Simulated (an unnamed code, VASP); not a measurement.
**Two plane-wave programs on AlRu**

File INCAR:

```
SYSTEM = AlRu
ALGO = Normal
EDIFF = 1E-6
ENCUT = 500
GGA = PS
GGA_COMPAT = .False.
ISIF = 2
ISMEAR = 0
LASPH = .True.
LCHARG = .False.
LREAL = .False.
LWAVE = .False.
NBANDS = 16
NELM = 120
PREC = Accurate
SIGMA = 0.15
```

Contents of KPOINTS:

```
k-points
0
Gamma
  12 12 12
  0 0 0
```

POSCAR

```
AlRu
1.0
    2.9602890583      0.0226544196     -0.0076664106
    0.0226544196      2.9821326556      0.0197031099
   -0.0076664106      0.0197031099      2.9744166754
Al Ru
1 1
Direct
    0.0559386695      0.0575550326     -0.1286825881
    0.4440613305      0.4424449674      0.6286825881
```

Input for the unnamed code:

```yaml
crystal:
  lattice:
    - [2.9602890583, 0.0226544196, -0.0076664106]
    - [0.0226544196, 2.9821326556, 0.0197031099]
    - [-0.0076664106, 0.0197031099, 2.9744166754]
  atoms:
    - { symbol: Al, position: [0.0559386695, 0.0575550326, -0.1286825881] }
    - { symbol: Ru, position: [0.4440613305, 0.4424449674, 0.6286825881] }
basis:
  ecutwfc: 420
kpoints:
  mp_grid: { grid: [12, 12, 12] }
hamiltonian:
  xc: pbesol
scf:
  occupations: { method: gaussian, width: 0.15 }
output:
  forces: true
  stress: true
  eigenvalues: true
```

Change from the starting cell: all atoms moved at random, sigma 0.4 Å a component, cell strained at random, sigma 0.01.

Alike in both runs: task single point; functional PBEsol; k mesh 12 × 12 × 12; occupations gaussian, width 0.15 eV; no spin polarisation.

|  | VASP | unnamed code |
| --- | --- | --- |
| version | VASP 6.6.1 | unnamed code |
| potentials or method | VASP PAW PBE potentials, release 64 (Al, Ru_pv) | scalar-relativistic, plane waves, PAW |
| plane-wave cutoff (eV) | 500 | 420 |
| valence electrons in the cell | 17 | 19 |

VASP gave:

```
gap on the k mesh at the Fermi level (eV)                     : none
pressure (GPa)                                                : 75.4
traceless stress, the component that is largest in VASP (GPa) : 54.12
rms of the force components (eV/Å)                            : 10.593
```

Question: Which values does the unnamed code return?

Answer: gap on the k mesh at the Fermi level (eV): none; pressure (GPa): 74.4; traceless stress, the component that is largest in VASP (GPa): 53.38; rms of the force components (eV/Å): 10.465.

VASP's potentials were made for PBE, not for PBEsol. Atom by atom the forces differ by 0.129 eV/Å (rms over components). A gap of «none» marks a metal or a gap that the smearing closes. Both programs put the cell under a high pressure, so it lies far from rest at this level. VASP's potentials hold 17 valence electrons a cell and the unnamed code's 19, so a difference there can come from the potentials and not from the codes.

Noted on VASP's run: the cell as given lies far from equilibrium.

Time and hardware:

|  | unnamed code | VASP |
| --- | --- | --- |
| wall time | 27 s | not given |
| run on | 1 thread | 1 core |
| processor | Arm Neoverse V1 | Intel Xeon Platinum 8375C (Ice Lake) |
| launch command | `dft run input.yaml --threads 1 --pin off --max-ram 2560MiB --backend cpu --events-out ev --progress --plain --runs-dir out` | `mpirun -np 1 vasp_std > vasp.out` |

Each time is that of a single run on a shared host, so it is rough. A run may also have computed things that aren't shown. The unnamed code was a development build. These times show the scale of the cost.
